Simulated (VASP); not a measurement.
Pb3Se, 4 atoms in the cell. It takes space group Pm-3m (No. 221, cubic). Conventional cell: a = 4.916 Å, b = 4.916 Å, c = 4.916 Å, α = 90.00°, β = 90.00°, γ = 90.00°. Se (site symmetry m-3m) has 12 Pb at 3.48 Å within 4.6 Å. Within 4.6 Å of Pb (site symmetry 4/mmm) lie 4 Se at 3.48 Å and 8 Pb at 3.48 Å. 

* Program: VASP 6.6.1
* Task: single point
* Functional: PBE
* Potentials or basis: VASP PAW PBE potentials, release 64 (Se, Pb_d)
* Cutoff: 500 eV
* k mesh: 5 × 5 × 5
* Occupations: methfessel-paxton, width 0.02 eV
* Spin: no spin polarisation
* Dipole correction: no
* Further INCAR settings: ALGO = Normal; EDIFF = 1e-06; NBANDS = 32

Potentials or basis: VASP PAW PBE potentials, release 64 (Se, Pb_d).

Command:

```sh
$ cat potpaw_PBE.64/Se/POTCAR potpaw_PBE.64/Pb_d/POTCAR > POTCAR
$ mpirun -np 1 vasp_std > vasp.out
```

Hardware: 1 thread of Intel Xeon 8481C, on a shared host.

Task: How long does it take, and how much memory?

Result: Wall time 30 s on 1 thread of Intel Xeon 8481C, on a shared host, peak memory 0.21 GiB. Counts: scf iterations 13, k points 10.
